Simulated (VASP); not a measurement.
Runs of VASP 6.6.1 on ZrC. It takes space group Fm-3m (No. 225, cubic). Conventional cell: a = 4.730 Å, b = 4.730 Å, c = 4.730 Å, α = 90.00°, β = 90.00°, γ = 90.00°. Zr (site symmetry m-3m) has 6 C at 2.37 Å within 3.1 Å. Within 3.1 Å of C (site symmetry m-3m) lie 6 Zr at 2.37 Å. 

```csv
task,level,cell,k mesh,cutoff (eV),smearing,gap on the mesh (eV),pressure (GPa)
electric field gradients,PBE,as given,10 × 10 × 10,520,fermi-dirac 0.02 eV,none,-2.7
electric field gradients,r2SCAN,as given,12 × 12 × 12,580,fermi-dirac 0.05 eV,none,(a)
relaxation of the atoms,PBE,atoms relaxed,12 × 12 × 12,520,fermi-dirac 0.05 eV,none,-2.6
single point,PBE,as given,12 × 12 × 12,600,fermi-dirac 0.05 eV,none,-2.7
electric field gradients,PBE+D3(BJ),as given,12 × 12 × 12,520,fermi-dirac 0.05 eV,none,-7.6
```

Alike in all rows: potentials or basis VASP PAW PBE potentials, release 64 (Zr_sv, C); no spin polarisation.

Q: Fill in the values left out.

A: (a) -2.5.

Caveats: the PAW data sets were made with another functional, which shifts forces and pressure a little (at least some runs); the relaxation stopped at its first step, so nothing moved (at least some runs); the cell stands under tension (at least some runs).

A k mesh can miss the band edges, and the runs leave out spin-orbit coupling on Zr.

A gap of «none» marks levels without a gap at the run's occupations.

Time and hardware: 5 timed runs behind this (inputs of 2 atoms) took 23 s to 3.4 min of wall time each (median 35 s), on one MPI rank of Intel Xeon 8259CL. Among them: PBE relaxation, 23 s; PBE single point, 35 s. Launch command: `mpirun -np 1 vasp_std > vasp.out`. The times give a sense of scale, and aren't a controlled comparison. The hosts were shared with other jobs, which can slow a run.
